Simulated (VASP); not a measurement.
# ReP in VASP: settings compared, part 2 of 3

VASP 6.6.1. Earlier steps stand in the parts before.

**3. Single point, r2SCAN (15.22 Å³/atom)**

This run uses another cell than the first one, of 15.22 Å³/atom.

Input file POSCAR:

```
ReP
1.0
    0.0000000000      2.4780369187      2.4780369187
    2.4780369187      0.0000000000      2.4780369187
    2.4780369187      2.4780369187      0.0000000000
Re P
1 1
Direct
    0.5000000000      0.5000000000      0.5000000000
    0.0000000000      0.0000000000      0.0000000000
```

Input file INCAR.step1:

```
SYSTEM = ReP
PREC = Accurate ; ENCUT = 520
ISMEAR = 0 ; SIGMA = 0.05
LREAL = .FALSE. ; LASPH = .TRUE.
NELM = 60 ; NBANDS = 13
GGA = PE ; ALGO = Normal
EDIFF = 1E-4 ; LWAVE = .TRUE.
LCHARG = .FALSE.
```

Input file INCAR.step2:

```
SYSTEM = ReP
PREC = Accurate ; ENCUT = 520
EDIFF = 1E-7 ; ISMEAR = 0
SIGMA = 0.05 ; LREAL = .FALSE.
LASPH = .TRUE. ; NELM = 60
ALGO = Normal ; ISIF = 2
LWAVE = .FALSE. ; LCHARG = .FALSE.
METAGGA = R2SCAN ; LMIXTAU = .TRUE.
NBANDS = 13 ; ISTART = 1
```

Input file KPOINTS:

```
regular mesh
0
G
  12 12 12
  0 0 0
```

Potentials or basis: VASP PAW PBE potentials, release 64 (Re, P).

On the command line:

```sh
$ cat potpaw_PBE.64/Re/POTCAR potpaw_PBE.64/P/POTCAR > POTCAR
$ cp INCAR.step1 INCAR
$ mpirun -np 1 vasp_std > vasp.out
$ cp INCAR.step2 INCAR
$ mpirun -np 1 vasp_std > vasp.out
```

OUTCAR:

```text
SYSTEM = ReP
   PREC = Accurate
   ENCUT = 520
   EDIFF = 1E-7
   ISMEAR = 0
   LREAL = .FALSE.
   LASPH = .TRUE.
   NELM = 60
   ISIF = 2
   METAGGA = R2SCAN
   ISTART = 1

 ion  position               nearest neighbor table
   1  0.500  0.500  0.500-   2 2.48   2 2.48   2 2.48   2 2.48   2 2.48   2 2.48
   2  0.000  0.000  0.000-   1 2.48   1 2.48   1 2.48   1 2.48   1 2.48   1 2.48

  LATTYP: Found a face centered cubic cell.
 ALAT       =     4.9560738374

  Lattice vectors:

 A1 = (   0.0000000000,   2.4780369187,   2.4780369187)
 A2 = (   2.4780369187,   0.0000000000,   2.4780369187)
 A3 = (   2.4780369187,   2.4780369187,   0.0000000000)

Analysis of symmetry for initial positions (statically):
=====================================================================
 Subroutine PRICEL returns:
 Original cell was already a primitive cell.

 Routine SETGRP: Setting up the symmetry group for a
 face centered cubic supercell.

 Subroutine GETGRP returns: Found 48 space group operations
 (whereof 48 operations were pure point group operations)
 out of a pool of 48 trial point group operations.

The static configuration has the point symmetry O_h .

Analysis of symmetry for dynamics (positions and initial velocities):
=====================================================================
 Subroutine PRICEL returns:
 Original cell was already a primitive cell.

 Routine SETGRP: Setting up the symmetry group for a
 face centered cubic supercell.

 Subroutine GETGRP returns: Found 48 space group operations
 (whereof 48 operations were pure point group operations)
 out of a pool of 48 trial point group operations.

The dynamic configuration has the point symmetry O_h .

 Subroutine INISYM returns: Found 48 space group operations
 (whereof 48 operations are pure point group operations),
 and found     1 'primitive' translations

----------------------------------------------------------------------------------------

                                     Primitive cell

  volume of cell :      30.4336

  direct lattice vectors                    reciprocal lattice vectors
     0.000000000  2.478036919  2.478036919    -0.201772619  0.201772619  0.201772619
     2.478036919  0.000000000  2.478036919     0.201772619 -0.201772619  0.201772619
     2.478036919  2.478036919  0.000000000     0.201772619  0.201772619 -0.201772619

  length of vectors
     3.504473418  3.504473418  3.504473418     0.349480428  0.349480428  0.349480428

  position of ions in fractional coordinates (direct lattice)
     0.500000000  0.500000000  0.500000000
     0.000000000  0.000000000  0.000000000

  ion indices of the primitive-cell ions
   primitive index   ion index
                 1           1
                 2           2

----------------------------------------------------------------------------------------

 KPOINTS: regular mesh

Automatic generation of k-mesh.
 Grid dimensions read from file:
 generate k-points for:   12   12   12

 Generating k-lattice:

  Cartesian coordinates                     Fractional coordinates (reciprocal lattice)
    -0.016814385  0.016814385  0.016814385     0.083333333  0.000000000  0.000000000
     0.016814385 -0.016814385  0.016814385     0.000000000  0.083333333  0.000000000
     0.016814385  0.016814385 -0.016814385     0.000000000  0.000000000  0.083333333

  Length of vectors
[... 39 lines left out ...]
   total plane-waves  NPLWV =  21952
   dimension x,y,z NGX =    28 NGY =   28 NGZ =   28
   dimension x,y,z NGXF=    56 NGYF=   56 NGZF=   56
   ions per type =               1   1
   NGX,Y,Z   is equivalent  to a cutoff of  13.28, 13.28, 13.28 a.u.
   NGXF,Y,Z  is equivalent  to a cutoff of  26.57, 26.57, 26.57 a.u.
 SYSTEM =  ReP
   PREC   = accura    normal or accurate (medium, high low for compatibility)
   ISTART =      1    job   : 0-new  1-cont  2-samecut
   ICHARG =      0    charge: 1-file 2-atom 10-const
   ISPIN  =      1    spin polarized calculation?
   LNONCOLLINEAR =      F non collinear calculations
   LSORBIT =      F    spin-orbit coupling
   LASPH  =      T    aspherical Exc in radial PAW
   ENCUT  =  520.0 eV  38.22 Ry    6.18 a.u.   6.52  6.52  6.52*2*pi/ulx,y,z
   NELM   =     60;   NELMIN=  2; NELMDL=  0     # of ELM steps
   EDIFF  = 0.1E-06   stopping-criterion for ELM
   LREAL  =      F    real-space projection
   EDIFFG = 0.1E-05   stopping-criterion for IOM
   NSW    =      0    number of steps for IOM
   IBRION =     -1    ionic relax: 0-MD 1-quasi-New 2-CG
   NFREE  =      0    steps in history (QN), initial steepest desc. (CG)
   ISIF   =      2    stress and relaxation
   ISYM   =      2    0-nonsym 1-usesym 2-fastsym
   POTIM  = 0.5000    time-step for ionic-motion
   TEBEG  =    0.0;   TEEND  =   0.0 temperature during run
   PSTRESS=    0.0 pullay stress
   NELECT =      12.0000    total number of electrons
   NUPDOWN=      -1.0000    fix difference up-down
   EMIN   =  10.00;   EMAX   =-10.00  energy-range for DOS
   EFERMI =   0.00;   METHOD = LEGACY
   ISMEAR =     0;   SIGMA  =   0.05  broadening in eV -4-tet -1-fermi 0-gaus
   EFERMI_NEDOS =   21; number of points for ismear=-14 and -15
   IALGO  =     38    algorithm
   IMIX   =      4    mixing-type and parameters
     AMIX     =   0.40;   BMIX     =  1.00
     AMIX_MAG =   1.60;   BMIX_MAG =  1.00
  volume/ion in A,a.u.               =      15.22       102.69
  Fermi-wavevector in a.u.,A,eV,Ry     =   1.200469  2.268557 19.607694  1.441125
  Thomas-Fermi vector in A             =   2.336304
   LORBIT       =      0    0 simple, 1 ext, 2 COOP (PROOUT), +10 PAW based schemes
   METAGGA = R2SCAN    functional components
   LHFCALC =     F    Hartree Fock is set to
   AEXX    =    0.0000 exact exchange contribution
   IVDW    =     0    specifies the selected vdW correction
   LEPSILON=     F    determine dielectric tensor
   LRPA    =     F    only Hartree local field effects (RPA)
 non-spin polarized calculation
 Gauss-broadening in eV      SIGMA  =   0.05
  energy-cutoff  :      520.00
  volume of cell :       30.43
 maximum number of plane-waves:       869
 NGX is ok and might be reduce to    28

 number of electron      12.0000001 magnetization

 Free energy of the ion-electron system (eV)
  ---------------------------------------------------
  ext. energy  EPLUGINS =         0.00000000
  ---------------------------------------------------
  free energy    TOTEN  =       -60.08927509 eV

  energy without entropy =      -60.08641287  energy(sigma->0) =      -60.08784398

 E-fermi :   8.6084     XC(G=0): -13.1132

 val. band max:        8.5908169873   @ k =  -0.2500   0.0833   0.0000
 cond. band min:       8.6265584514   @ k =  -0.4167   0.3333   0.0833
 fundamental gap:      0.0357414640
 Fermi energy:         8.6083804032

 k-point     1 :       0.0000    0.0000    0.0000
  band No.  band energies     occupation
      1      -6.4861      2.00000
      2       5.7822      2.00000
      3       5.7822      2.00000
      4       5.7822      2.00000
      5       6.1551      2.00000
      6       6.1551      2.00000
      7       8.2343      2.00000
      8       8.2343      2.00000
      9       8.2343      2.00000
     10      15.1637      0.00000
     11      18.5814      0.00000
     12      22.4025      0.00000
     13      22.4025      0.00000
[... 354 lines left out ...]
  band No.  band energies     occupation
      1      -3.2729      2.00000
      2       0.3677      2.00000
      3       2.8931      2.00000
      4       3.0909      2.00000
      5       8.1579      2.00000
      6       8.2239      2.00000
      7       8.8302      0.00000
      8      12.1799      0.00000
      9      13.7620      0.00000
     10      13.9279      0.00000
     11      17.5325      0.00000
     12      18.0369      0.00000
     13      19.8814      0.00000

 [... further k-points ...]

------------------------ aborting loop because EDIFF is reached ----------------------------------------

  FORCE on cell =-STRESS in cart. coord.  units (eV):
  Direction    XX          YY          ZZ          XY          YZ          ZX
  --------------------------------------------------------------------------------------
  -------------------------------------------------------------------------------------
  Total       -1.4129719     -1.4129719     -1.4129719      0.0000000     -0.0000000     -0.0000000
  in kB      -74.3859288    -74.3859288    -74.3859288      0.0000000     -0.0000000     -0.0000000
  external PRESSURE =     -74.3859288 kB  Pullay stress =       0.0000000 kB

 VOLUME and BASIS-vectors are now :
 -----------------------------------------------------------------------------
  energy-cutoff  :      520.00
  volume of cell :       30.43
      direct lattice vectors                 reciprocal lattice vectors
     0.000000000  2.478036919  2.478036919    -0.201772619  0.201772619  0.201772619
     2.478036919  0.000000000  2.478036919     0.201772619 -0.201772619  0.201772619
     2.478036919  2.478036919  0.000000000     0.201772619  0.201772619 -0.201772619

 POSITION                                       TOTAL-FORCE (eV/Angst)
 -----------------------------------------------------------------------------------
      2.47804      2.47804      2.47804         0.000000      0.000000     -0.000000
      0.00000      0.00000      0.00000        -0.000000     -0.000000      0.000000
 -----------------------------------------------------------------------------------
    total drift:                                0.000000      0.000000      0.000000

  FREE ENERGIE OF THE ION-ELECTRON SYSTEM (eV)
  ---------------------------------------------------
  free  energy   TOTEN  =       -60.0892750872 eV

  energy  without entropy=      -60.0864128682  energy(sigma->0) =      -60.08784398
```

Run time: 66 s. Hardware: 1 thread of Intel Xeon 6975P-C (Granite Rapids), shared host; peak memory 0.18 GiB.

What came out:

```
Free energy            : -60.0893 eV
Pressure               : -7.4 GPa
Band gap on the k mesh : zero (bands 6 and 7 overlap by 0.79 eV)
```

Caveat: the cell stands under tension; the PAW data sets were made with another functional, which shifts forces and pressure a little; spin-orbit coupling is left out, which moves the levels of the heavy elements.

**4. Single point, r2SCAN (15.66 Å³/atom)**

This run uses another cell than the first one, of 15.66 Å³/atom.

Input file POSCAR:

```
ReP
1.0
    0.0000000000      2.5016386908      2.5016386908
    2.5016386908      0.0000000000      2.5016386908
    2.5016386908      2.5016386908      0.0000000000
Re P
1 1
Direct
    0.5000000000      0.5000000000      0.5000000000
    0.0000000000      0.0000000000      0.0000000000
```

Input file INCAR.step1:

```
PREC = Accurate
ENCUT = 520
ISMEAR = 0
SIGMA = 0.05
LREAL = False
LASPH = True
NELM = 60
NBANDS = 13
GGA = PE
ALGO = Normal
EDIFF = 1E-4
LWAVE = True
LCHARG = False
```

Input file INCAR.step2:

```
PREC = Accurate
ENCUT = 520
EDIFF = 1E-6
ISMEAR = 0
SIGMA = 0.05
LREAL = False
LASPH = True
NELM = 60
ALGO = Normal
ISIF = 2
LWAVE = False
LCHARG = True
METAGGA = R2SCAN
LMIXTAU = True
LELF = True
LVHAR = True
NBANDS = 13
ISTART = 1
```

Input file KPOINTS:

```
Automatic mesh
0
Gamma
  12 12 12
```

On the command line:

```sh
$ cat potpaw_PBE.64/Re/POTCAR potpaw_PBE.64/P/POTCAR > POTCAR
$ cp INCAR.step1 INCAR
$ mpirun -np 1 vasp_std > vasp.out
$ cp INCAR.step2 INCAR
$ mpirun -np 1 vasp_std > vasp.out
```

It took 56 s on 1 thread of Intel Xeon 6975P-C (Granite Rapids), shared host; peak memory 0.19 GiB.

The run converged. Its results:

- Free energy: -60.0341 eV
- Pressure: -12.7 GPa
- Band gap on the k mesh: zero (bands 6 and 7 overlap by 0.78 eV)

Levels at points of the mesh, in eV from the Fermi level:
| k point | band 4 | band 5 | band 6 | band 7 | band 8 | band 9 |
| --- | --- | --- | --- | --- | --- | --- |
| (0.00, 0.00, 0.00) | -2.68 | -2.33 | -2.33 | -0.37 | -0.37 | -0.37 |
| (0.50, 0.00, 0.00) | -5.55 | -0.21 | -0.21 | 0.58 | 3.83 | 6.50 |
| (0.50, 0.50, 0.00) | -2.61 | -2.61 | -1.27 | 0.49 | 0.49 | 0.53 |

Caveat: the cell stands under tension; the PAW data sets were made with another functional, which shifts forces and pressure a little; spin-orbit coupling is left out, which moves the levels of the heavy elements.

[end of part 2 of 3]

The gap in the log of VASP goes by the Fermi energy; the results here count the filled bands.